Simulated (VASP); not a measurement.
Crystal: LuHg.

```
Lu Hg
1.0
     3.60700    0.00000    0.00000
     0.00000    3.60700    0.00000
     0.00000    0.00000    3.60700
Lu Hg
1 1
Direct
  0.50000 0.50000 0.50000
  0.04159 0.95841 0.04159
```

| Property | Result |
| --- | --- |
| Program | VASP 6.6.1 |
| Task | relaxation of the atoms |
| Functional | LDA |
| Potentials or basis | VASP PAW PBE potentials, release 64 (Lu, Hg) |
| Cutoff | 520 eV |
| k mesh | 5 × 5 × 5 |
| Occupations | methfessel-paxton, width 0.2 eV |
| Spin | no spin polarisation |

At the start: pressure -2.2 GPa; volume 23.46 Å³/atom.

Problem. Where does the relaxation end?

Solution. Over 5 steps the energy falls by 29.8 meV/atom; space group R3m (No. 160, to 0.1 Å) before, Pm-3m (No. 221, to 0.1 Å).

The path:
| step | energy change (eV) | largest force (eV/Å) | pressure (GPa) |
| --- | --- | --- | --- |
| 1 | 0.0000 | 0.5331 | -2.22 |
| 2 | -0.0234 | 0.3838 | -2.82 |
| 3 | -0.0551 | 0.1167 | -3.61 |
| 4 | -0.0593 | 0.0276 | -3.76 |
| 5 | -0.0595 | 0.0007 | -3.79 |

Final structure:
```
Lu Hg
1.0
     3.60700    0.00000    0.00000
     0.00000    3.60700    0.00000
     0.00000    0.00000    3.60700
Lu Hg
1 1
Cartesian
  1.8787 1.7283 1.8787
  0.0748 3.5322 0.0748
```

Caveat: the PAW data sets were made with another functional, which shifts forces and pressure a little.

Time and hardware: the LDA relaxation behind this (2 atoms in its input) took 1.7 min on one MPI rank of AMD EPYC 7571. The command was `mpirun -np 1 vasp_std > vasp.out`. The host was shared, so the time is rough.
